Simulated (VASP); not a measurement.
Wanted: the native input for a VASP 6.6.1 run.

```yaml
Task: single point
Functional: PBE
Potentials_or_basis: VASP PAW PBE potentials, release 64 (Sc_sv, As)
Cutoff: 500 eV
k_mesh: 4 × 4 × 4
Occupations: gaussian, width 0.1 eV
Spin: no spin polarisation
Dipole_correction: no
Further_INCAR_settings: ALGO = Normal; EDIFF = 1e-06; NBANDS = 27
```

The structure of Sc3As lies in POSCAR:

```
Sc3As
1.0
    4.3289956789      0.0000000000      0.0000000000
    0.0000000000      4.3289956789      0.0000000000
    0.0000000000      0.0000000000      4.3289956789
Sc As
3 1
Direct
    0.0000000000      0.5000000000      0.5000000000
    0.5000000000      0.5000000000      0.0000000000
    0.5000000000      0.0000000000      0.5000000000
    0.0000000000      0.0000000000      0.0000000000
```

The cell was generated, and may not be a known phase.

These files were run (other wordings do the same):

INCAR

```
SYSTEM = Sc3As
  ALGO = Normal
  EDIFF = 1E-6
  ENCUT = 500
  GGA = PE
  GGA_COMPAT = .False.
  ISIF = 2
  ISMEAR = 0
  LASPH = .True.
  LCHARG = .False.
  LREAL = .False.
  LWAVE = .False.
  NBANDS = 27
  NELM = 120
  PREC = Accurate
  SIGMA = 0.1
```

KPOINTS

```
k-points
0
Gamma
  4 4 4
  0 0 0
```

Potentials or basis: VASP PAW PBE potentials, release 64 (Sc_sv, As).

The run is started by

```bash
$ cat potpaw_PBE.64/Sc_sv/POTCAR potpaw_PBE.64/As/POTCAR > POTCAR
$ mpirun -np 1 vasp_std > vasp.out
```

It gave:

```json
{
 "Pressure": "0.2 GPa",
 "Band gap on the k mesh": "zero (bands 19 and 20 overlap by 0.87 eV)"
}
```

Caveat: the k points lie up to 0.36 Å⁻¹ apart, too coarse for converged energies and pressures of a metal.

It took 28 s on 1 thread of Intel(R) Xeon(R) Processor (Emerald Rapids), with other jobs on the host, peak memory 0.17 GiB.
